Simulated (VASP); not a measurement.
Here is a VASP 6.6.1 calculation.

Contents of INCAR:

```
  PREC = Accurate
  ENCUT = 600
  EDIFF = 1E-7
  ISMEAR = 0
  SIGMA = 0.02
  LREAL = F
  LASPH = T
  NELM = 120
  ALGO = Normal
  ISIF = 3
  LWAVE = F
  LCHARG = F
  GGA = CA
  IBRION = 2
  NSW = 100
  EDIFFG = -0.002
  GGA_COMPAT = F
  NELMIN = 4
```

Contents of KPOINTS:

```
regular mesh
0
Gamma
  8 8 8
```

POSCAR

```
SrO
1.0
    0.0000000000      2.5806600000      2.5806600000
    2.5806600000      0.0000000000      2.5806600000
    2.5806600000      2.5806600000      0.0000000000
Sr O
1 1
Direct
    0.0000000000      0.0000000000      0.0000000000
    0.5000000000      0.5000000000      0.5000000000
```

Potentials or basis: VASP PAW LDA potentials, release 64 (Sr_sv, O).

The run is started by

```bash
$ cat potpaw_LDA.64/Sr_sv/POTCAR potpaw_LDA.64/O/POTCAR > POTCAR
$ mpirun -np 1 vasp_std > vasp.out
```

**Question.** Estimate the relaxed cell.

**Answer.** a = 3.589 Å, b = 3.589 Å, c = 3.589 Å, α = 60.00°, β = 60.00°, γ = 60.00°.

**Question.** What does it give for the space group after relaxing (to 0.1 Å)?

**Answer.** Fm-3m (No. 225).

**Question.** What does it give for the relaxed volume?

**Answer.** 16.34 Å³/atom.

**Question.** Estimate the band gap on the k mesh.

**Answer.** 3.07 eV (least direct gap 3.12 eV).

Final structure:
```
Sr O
1.0
     0.00000    2.53773    2.53773
     2.53773    0.00000    2.53773
     2.53773    2.53773    0.00000
Sr O
1 1
Direct
  0.00000 0.00000 0.00000
  0.50000 0.50000 0.50000
```

A k mesh can miss the band edges. LDA usually gives volumes a few per cent too small.

Cost: the LDA cell relaxation behind this (2 atoms in its input) took 87 s (wall time) on one MPI rank of AMD EPYC 7R13. The host was shared with other jobs, which can slow a run.
